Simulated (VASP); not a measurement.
# Zn in VASP: further runs, part 2 of 2

VASP 6.6.1. The steps go on from the part before.

**3. Elastic constants, LDA, collinear spin, ferromagnetic start**

This run uses another cell than the first one, of the same volume but with other edges.

The input, INCAR:

```
SYSTEM = Zn
ALGO = Normal
EDIFF = 1E-8
ENCUT = 500
GGA_COMPAT = .FALSE.
IBRION = 6
ISIF = 3
ISMEAR = 1
ISPIN = 2
LASPH = .TRUE.
LCHARG = .TRUE.
LORBIT = 11
LREAL = .FALSE.
LWAVE = .FALSE.
MAGMOM = 0.5
NBANDS = 16
NELM = 200
NFREE = 2
NSW = 1
POTIM = 0.015
PREC = Accurate
SIGMA = 0.025
```

The input, KPOINTS:

```
k-points
0
G
  7 7 7
  0 0 0
```

The input, POSCAR:

```
Zn
1.0
    0.0000000000      1.9647760000      1.9647760000
    1.9647760000      0.0000000000      1.9647760000
    1.9647760000      1.9647760000      0.0000000000
Zn
1
Direct
    0.0000000000      0.0000000000      0.0000000000
```

Potentials or basis: VASP PAW LDA potentials, release 64 (Zn).

Launch:

```sh
> cat potpaw_LDA.64/Zn/POTCAR > POTCAR
> mpirun -np 1 vasp_std > vasp.out
```

OUTCAR:

```text
SYSTEM = Zn
   EDIFF = 1E-8
   ENCUT = 500
   IBRION = 6
   ISIF = 3
   ISMEAR = 1
   ISPIN = 2
   LASPH = .TRUE.
   LORBIT = 11
   LREAL = .FALSE.
   NELM = 200
   NFREE = 2
   NSW = 1
   POTIM = 0.015
   PREC = Accurate

 ion  position               nearest neighbor table
   1  0.000  0.000  0.000-

  LATTYP: Found a face centered cubic cell.
 ALAT       =     3.9295520000

  Lattice vectors:

 A1 = (   0.0000000000,   1.9647760000,   1.9647760000)
 A2 = (   1.9647760000,   0.0000000000,   1.9647760000)
 A3 = (   1.9647760000,   1.9647760000,   0.0000000000)

Analysis of symmetry for initial positions (statically):
=====================================================================
 Subroutine PRICEL returns:
 Original cell was already a primitive cell.

 Routine SETGRP: Setting up the symmetry group for a
 face centered cubic supercell.

 Subroutine GETGRP returns: Found 48 space group operations
 (whereof 48 operations were pure point group operations)
 out of a pool of 48 trial point group operations.

The static configuration has the point symmetry O_h .

Analysis of symmetry for dynamics (positions and initial velocities):
=====================================================================
 Subroutine PRICEL returns:
 Original cell was already a primitive cell.

 Routine SETGRP: Setting up the symmetry group for a
 face centered cubic supercell.

 Subroutine GETGRP returns: Found 48 space group operations
 (whereof 48 operations were pure point group operations)
 out of a pool of 48 trial point group operations.

The dynamic configuration has the point symmetry O_h .

Analysis of structural, dynamic, and magnetic symmetry:
=====================================================================
 Subroutine PRICEL returns:
 Original cell was already a primitive cell.

 Routine SETGRP: Setting up the symmetry group for a
 face centered cubic supercell.

 Subroutine GETGRP returns: Found 48 space group operations
 (whereof 48 operations were pure point group operations)
 out of a pool of 48 trial point group operations.

The overall configuration has the point symmetry O_h .

 Subroutine INISYM returns: Found 48 space group operations
 (whereof 48 operations are pure point group operations),
 and found     1 'primitive' translations

----------------------------------------------------------------------------------------

                                     Primitive cell

  volume of cell :      15.1694

  direct lattice vectors                    reciprocal lattice vectors
     0.000000000  1.964776000  1.964776000    -0.254481936  0.254481936  0.254481936
     1.964776000  0.000000000  1.964776000     0.254481936 -0.254481936  0.254481936
     1.964776000  1.964776000  0.000000000     0.254481936  0.254481936 -0.254481936

[... 136 lines left out ...]
  in kB      -87.5727259    -87.5727259    -87.5727259     -0.0000000     -0.0000000      0.0000000
  external PRESSURE =     -87.5727259 kB  Pullay stress =       0.0000000 kB
[... 90 lines left out ...]
  FREE ENERGIE OF THE ION-ELECTRON SYSTEM (eV)
  ---------------------------------------------------
  free  energy   TOTEN  =        -1.8650680323 eV

  energy  without entropy=       -1.8650849359  energy(sigma->0) =       -1.86507367

[... ionic steps 4 to 12 ...]

--------------------------------------- Ionic step       13  -------------------------------------------

 number of electron      11.9999992 magnetization      -0.0000002

 number of electron      11.9999992 magnetization       0.0000002
[... 71 lines left out ...]
 number of electron      11.9999992 magnetization       0.0000000

 number of electron      11.9999992 magnetization      -0.0000000

 Free energy of the ion-electron system (eV)
  ---------------------------------------------------
  ext. energy  EPLUGINS =         0.00000000
  ---------------------------------------------------
  free energy    TOTEN  =        -1.85465252 eV

  energy without entropy =       -1.85465252  energy(sigma->0) =       -1.85465252

 E-fermi :   2.6177     XC(G=0): -11.9112

 val. band max:        2.4630099207   @ k =  -0.4286   0.4286   0.0000
 cond. band min:       3.1526738191   @ k =   0.4286   0.0000   0.0000
 fundamental gap:      0.6896638984
 Fermi energy:         2.6177167818

 spin component 1

 k-point     1 :       0.0000    0.0000    0.0000
  band No.  band energies     occupation
      1      -7.5070      1.00000
      2      -4.8492      1.00000
      3      -4.8492      1.00000
      4      -4.8492      1.00000
      5      -4.4674      1.00000
      6      -4.4674      1.00000
[... 356 lines left out ...]
      2      -5.0460      1.00000
      3      -4.8007      1.00000
      4      -4.4369      1.00000
      5      -4.1574      1.00000
      6       3.7739      0.00000
[... 8 lines left out ...]
     15      39.7951      0.00000
     16      42.5985      0.00000
 Fermi energy:         2.6177167818

 spin component 2

 k-point     1 :       0.0000    0.0000    0.0000
  band No.  band energies     occupation
      1      -7.5070      1.00000
      2      -4.8492      1.00000
      3      -4.8492      1.00000
      4      -4.8492      1.00000
      5      -4.4674      1.00000
      6      -4.4674      1.00000
[... 397 lines left out ...]
  FREE ENERGIE OF THE ION-ELECTRON SYSTEM (eV)
  ---------------------------------------------------
  free  energy   TOTEN  =        -1.8546525195 eV

  energy  without entropy=       -1.8546525195  energy(sigma->0) =       -1.85465252

 INTERNAL STRAIN TENSORS FROM STRAINED CELLS
 ============================================

 INTERNAL STRAIN TENSOR FOR ION    1 for displacements in x,y,z  (eV/Angst):
          X           Y           Z          XY          YZ          ZX
  --------------------------------------------------------------------------------
  x     0.00000     0.00000     0.00000     0.00000    -0.00000    -0.00000
  y     0.00000     0.00000    -0.00000     0.00000    -0.00000     0.00000
  z     0.00000    -0.00000     0.00000    -0.00000    -0.00000     0.00000

 INTERNAL STRAIN TENSORS FROM DISPLACED ATOMS
 ============================================

 INTERNAL STRAIN TENSOR FOR ION    1 for displacements in x,y,z  (eV/Angst):
          X           Y           Z          XY          YZ          ZX
  --------------------------------------------------------------------------------
  x     0.00000     0.00000     0.00000     0.00000     0.00000     0.00000
  y     0.00000     0.00000     0.00000     0.00000     0.00000     0.00000
  z     0.00000     0.00000     0.00000     0.00000     0.00000     0.00000

 Eigenvectors and eigenvalues of the dynamical matrix
 ----------------------------------------------------

   1 f/i=    0.000000 THz     0.000000 2PiTHz    0.000000 cm-1     0.000000 meV
             X         Y         Z           dx          dy          dz
      0.000000  0.000000  0.000000     1.000000    0.000000    0.000000

   2 f/i=    0.000000 THz     0.000000 2PiTHz    0.000000 cm-1     0.000000 meV
             X         Y         Z           dx          dy          dz
      0.000000  0.000000  0.000000     0.000000    1.000000    0.000000

   3 f/i=    0.000000 THz     0.000000 2PiTHz    0.000000 cm-1     0.000000 meV
             X         Y         Z           dx          dy          dz
      0.000000  0.000000  0.000000     0.000000    0.000000    1.000000

--------------------------------------------------------------------------------------------------------

 ELASTIC MODULI CONTR FROM IONIC RELAXATION (kBar)
 Direction    XX          YY          ZZ          XY          YZ          ZX
 --------------------------------------------------------------------------------
 XX           0.0000      0.0000      0.0000      0.0000      0.0000      0.0000
 YY           0.0000      0.0000      0.0000      0.0000      0.0000      0.0000
 ZZ           0.0000      0.0000      0.0000      0.0000      0.0000      0.0000
 XY           0.0000      0.0000      0.0000      0.0000      0.0000      0.0000
 YZ           0.0000      0.0000      0.0000      0.0000      0.0000      0.0000
 ZX           0.0000      0.0000      0.0000      0.0000      0.0000      0.0000
 --------------------------------------------------------------------------------

 TOTAL ELASTIC MODULI (kBar)
 Direction    XX          YY          ZZ          XY          YZ          ZX
 --------------------------------------------------------------------------------
 XX        1912.9417     19.8273     19.8273      0.0000     -0.0000      0.0000
 YY          19.8273   1912.9417     19.8273     -0.0000      0.0000     -0.0000
 ZZ          19.8273     19.8273   1912.9417     -0.0000      0.0000     -0.0000
 XY           0.0000     -0.0000     -0.0000    803.2251      0.0000     -0.0000
 YZ          -0.0000      0.0000      0.0000      0.0000    803.2251      0.0000
 ZX           0.0000     -0.0000     -0.0000     -0.0000      0.0000    803.2251
 --------------------------------------------------------------------------------

 total charge

# of ion       s       p       d       tot
------------------------------------------
    1        0.610   0.427   9.726  10.763

 magnetization (x)

# of ion       s       p       d       tot
------------------------------------------
    1       -0.000   0.000  -0.000  -0.000
```

stdout:

```text
POSCAR found type information on POSCAR Zn
 POSCAR found :  1 types and       1 ions
 scaLAPACK will be used
 LDA part: xc-table for (Slater(with rela. corr.)+CA(PZ))
 , standard interpolation
 POSCAR, INCAR and KPOINTS ok, starting setup
 FFT: planning ... GRIDC
 FFT: planning ... GRID_SOFT
 FFT: planning ... GRID
 WAVECAR not read
 entering main loop
 Found     1 degrees of freedom:
 Adding 6 more for cell shape distortion
 Finite differences POTIM= 0.01500 DOF=   7
 bond charge predicted
 Finite differences progress:
 bond charge predicted
 Finite differences progress:
 bond charge predicted
 Finite differences progress:
 bond charge predicted
 Finite differences progress:
 bond charge predicted
 Finite differences progress:
 bond charge predicted
 Finite differences progress:
 bond charge predicted
 Finite differences progress:
 bond charge predicted
 Finite differences progress:
 bond charge predicted
 Finite differences progress:
 bond charge predicted
 Finite differences progress:
 bond charge predicted
 Finite differences progress:
 bond charge predicted
 Finite differences progress:
 bond charge predicted
 Finite differences progress:
 bond charge predicted
 Finite differences progress:
```

Run time: 2.1 min. Hardware: 1 thread of AMD EPYC 9R45 (Zen 5), shared host; peak memory 0.14 GiB.

What came out:

```yaml
Net_moment: 0.00 μB per cell
Valence_electrons_inside_the_program's_atomic_spheres: Zn 10.76
Elastic_constants_C11_C12_C44: 183, -7, 80 GPa
Voigt_bulk_modulus: 56 GPa
```

Elastic tensor in Voigt notation (GPa, in the Cartesian axes of the cell as first typed):
```
183  -7  -7   0   0   0
 -7 183  -7   0   0   0
 -7  -7 183   0   0   0
  0   0   0  80   0   0
  0   0   0   0  80   0
  0   0   0   0   0  80
```

Clamped-ion elastic tensor (GPa):
```
183  -7  -7   0   0   0
 -7 183  -7   0   0   0
 -7  -7 183   0   0   0
  0   0   0  80   0   0
  0   0   0   0  80   0
  0   0   0   0   0  80
```

Note on the elastic constants: the cell is under a tension of 8.8 GPa (a pressure of −8.8 GPa), the mean of the first three numbers on OUTCAR's first "in kB" line. By the convention of its IBRION = 6 tables, VASP leaves the pressure out of the nine constants of the upper-left block (C11, C12, …, C33). The slopes of stress against strain, which give the moduli and decide stability, include it. So 8.8 GPa was taken from those nine, and the others, such as C44, are unchanged. That makes C11 183 GPa in place of 191, and the Voigt bulk modulus 56 GPa in place of 65. The table in the OUTCAR excerpt is as VASP printed it.

Caveat: the k points lie up to 0.40 Å⁻¹ apart; the cell is under stress, which shifts elastic constants.
